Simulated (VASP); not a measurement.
Runs of VASP 6.6.1 on Cr. The structure is that of space group Im-3m (No. 229), or close to it. The cells are those of the table. 

| cell | gap on the mesh (eV) | pressure (GPa) |
| --- | --- | --- |
| a = 2.664 Å, angles 108.5, 108.5, 111.5°, 1 atom | none | -36.1 |
| a = 2.332 Å, angles 110.6, 110.6, 107.2°, 1 atom | none | 62.8 |
| a = 2.398 Å, angles 109.5°, 1 atom | none | (b) |
| a = 2.365 Å, angles 108.3, 108.3, 111.8°, 1 atom | none | 42.8 |
| a = 2.465 Å, angles 108.4, 108.4, 111.7°, 1 atom | none | 0.7 |
| a = 2.631 Å, angles 110.5, 110.5, 107.4°, 1 atom | none | -32.8 |
| a = 2.697 Å, angles 109.5°, 1 atom | none | -38.7 |
| a = 2.531 Å, angles 110.5, 110.5, 107.3°, 1 atom | none | -16.9 |
| a = 2.597 Å, angles 109.5°, 1 atom | none | -28.8 |
| a = 2.565 Å, angles 108.4, 108.4, 111.6°, 1 atom | none | (a) |
| a = 2.298 Å, angles 109.5°, 1 atom | none | 85.3 |
| a = 2.431 Å, angles 110.6, 110.6, 107.3°, 1 atom | none | 12.5 |

Alike in all rows: task single point; level PBE; potentials or basis VASP PAW PBE potentials, release 64 (Cr_pv); no spin polarisation; k mesh 24 × 24 × 24; cutoff (eV) 520; smearing gaussian 0.15 eV.

Q: Fill in the values left out.

A: (a) -23.4; (b) 25.7.

Caveats: the run has no spin polarisation.

A gap of «none» marks levels without a gap at the run's occupations.

Cost: 12 timed runs behind this (PBE single point) took 16 to 80 s of wall time each (median 48 s), on one MPI rank of Intel Xeon 6975P-C (Granite Rapids) or Intel Xeon Platinum 8559C (Emerald Rapids). Launch command: `mpirun -np 1 vasp_std > vasp.out`. The hosts were shared, so the times are rough.
